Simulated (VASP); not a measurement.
Write the native input for VASP 6.6.1 that does the following.

* Task: single point
* Functional: PBEsol
* Potentials or basis: VASP PAW PBE potentials, release 64 (Ta_sv_GW, C)
* Cutoff: 700 eV
* k mesh: 1 × 1 × 1
* Occupations: gaussian, width 0.1 eV
* Spin: no spin polarisation
* Dipole correction: no
* Further INCAR settings: ALGO = Normal; EDIFF = 1e-06; NBANDS = 22

The structure of Ta2C lies in POSCAR:

```
Ta2C
1.0
    3.1269953695      0.0278657459      0.0245225195
   -1.5393652409      2.6471422471     -0.0113915460
    0.0390541105      0.0015993642      4.9840500141
Ta C
2 1
Direct
    0.3181010407      0.6533369423      0.2528364193
    0.6458859567      0.2960974728      0.7394656542
    0.0036776188     -0.0083256325     -0.0027342063
```

The input as run:

INCAR

```
SYSTEM = Ta2C
PREC     = Accurate       ! precision mode
ENCUT    = 700            ! plane-wave cutoff, eV
EDIFF    = 1E-6           ! SCF threshold, eV
ISMEAR   = 0              ! smearing method
SIGMA    = 0.1            ! smearing width, eV
LREAL    = .FALSE.        ! projectors in reciprocal space
LASPH    = .TRUE.         ! aspherical terms in the spheres
NELM     = 120            ! most SCF steps
ALGO     = Normal         ! electronic algorithm
ISIF     = 2              ! what is computed and relaxed
LWAVE    = .FALSE.        ! write WAVECAR
LCHARG   = .TRUE.         ! write CHGCAR
GGA      = PS             ! functional
LELF     = .TRUE.         ! ELF
LVHAR    = .TRUE.       
NBANDS   = 22             ! bands
GGA_COMPAT= .FALSE.
```

KPOINTS

```
Automatic mesh
0
G
  1 1 1
  0 0 0
```

Potentials or basis: VASP PAW PBE potentials, release 64 (Ta_sv_GW, C).

The run is started by

```bash
$ cat potpaw_PBE.64/Ta_sv_GW/POTCAR potpaw_PBE.64/C/POTCAR > POTCAR
$ mpirun -np 1 vasp_gam > vasp.out
```

Results of the run:

* Pressure: 39.4 GPa
* Largest force: 10.037 eV/Å

Caveat: the k points lie up to 2.35 Å⁻¹ apart, too coarse for converged energies, forces and pressures; the PAW data sets were made with another functional, which shifts forces and pressure a little.

Run time: 12 s on 1 thread of Intel(R) Xeon(R) Platinum 8488C (Sapphire Rapids) (shared host), peak memory 0.18 GiB.
